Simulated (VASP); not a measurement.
Here is a VASP 6.6.1 calculation.

INCAR

```
SYSTEM = Hf7SiO15
PREC     = Accurate       ! precision mode
ENCUT    = 520            ! plane-wave cutoff, eV
EDIFF    = 1E-6           ! SCF threshold, eV
ISMEAR   = -1             ! smearing method
SIGMA    = 0.01           ! smearing width, eV
LREAL    = .FALSE.        ! projectors in reciprocal space
LASPH    = .TRUE.         ! aspherical terms in the spheres
NELM     = 120            ! most SCF steps
ALGO     = Normal         ! electronic algorithm
ISIF     = 2              ! what is computed and relaxed
LWAVE    = .FALSE.        ! write WAVECAR
LCHARG   = .FALSE.        ! write CHGCAR
GGA      = PE             ! functional
NBANDS   = 99             ! bands
NELECT   = 162.0        
GGA_COMPAT= .FALSE.
```

KPOINTS

```
Automatic mesh
0
Gamma
  1 1 1
  0.25 0.25 0.25
```

POSCAR

```
Hf7SiO15
1.0
    0.0000000000      5.0697034800      5.1017273300
    5.2943205200      0.0000000000      5.1017273300
    5.2943205200      5.0697034800      0.0000000000
Hf Si O
7 1 15
Direct
    0.2221654100      0.0059654537      0.0329562603
    0.2392666697      0.4935063298      0.9984368652
    0.7476889313      0.9669951140      0.4890759969
    0.2228878553      0.0185306125      0.5020021661
    0.7201478145      0.5095988736      0.0042155083
    0.2552437694      0.4791770520      0.4805210404
    0.7467373882      1.0254690737      0.9470419275
    0.6760406415      0.4948214570      0.6234591304
    0.0351631755      0.3572299906      0.0266467694
    0.5679344507      0.7897205938      0.5092471434
    0.4197032724      0.4858003472      0.6528614867
    0.8917793346      1.0009313460      0.1439344042
    0.1793073424      0.3522569131      0.3318585697
    0.6719842759      0.8496728569      0.8499253783
    0.3492722943      0.6626921326      0.1283725781
    0.8353618545      0.2264321283      0.6124424973
    0.0878927316      0.8726433772      0.4290706730
    0.5921639816      0.3805572902      0.9173981482
    0.4103538870      0.0533383922      0.1428294761
    0.8885939034      0.5433005340      0.6431275296
    0.2850679465      0.1280565066      0.6937252023
    0.0746493340      0.8124834319      0.8465635371
    0.6034890444      0.3015994030      0.3388538213
```

Potentials or basis: VASP PAW PBE potentials, release 64 (Hf_pv, Si, O).

The run is started by

```console
$ cat potpaw_PBE.64/Hf_pv/POTCAR potpaw_PBE.64/Si/POTCAR potpaw_PBE.64/O/POTCAR > POTCAR
$ mpirun -np 1 vasp_std > vasp.out
```

Problem. Predict the largest force.

Solution. 0.282 eV/Å.

Forces in eV/Å, atoms in the order of the input:
```
Hf   0.046  0.123  0.089
Hf  -0.275  0.012 -0.061
Hf  -0.067 -0.101 -0.018
Hf  -0.021 -0.135  0.125
Hf  -0.168 -0.008 -0.207
Hf  -0.136  0.072 -0.003
Hf   0.053 -0.104  0.070
Si   0.033 -0.021  0.012
O    0.158 -0.082  0.070
O    0.131  0.003  0.110
O   -0.009 -0.100 -0.236
O    0.038  0.044 -0.008
O   -0.065  0.128 -0.051
O   -0.020  0.167  0.012
O    0.077 -0.059  0.067
O   -0.063  0.142 -0.053
O    0.006 -0.041 -0.059
O    0.139  0.029  0.011
O   -0.024 -0.135 -0.038
O    0.072 -0.011  0.125
O    0.055  0.066 -0.126
O    0.014 -0.011  0.077
O    0.023  0.022  0.091
```

Caveat: the cell carries a net charge on a neutralising background, which shifts energy and pressure.

The PBE single point behind this (23 atoms in its input) took 4.3 min on one MPI rank of Intel Xeon (Emerald Rapids). The host was shared with other jobs, which can slow a run.
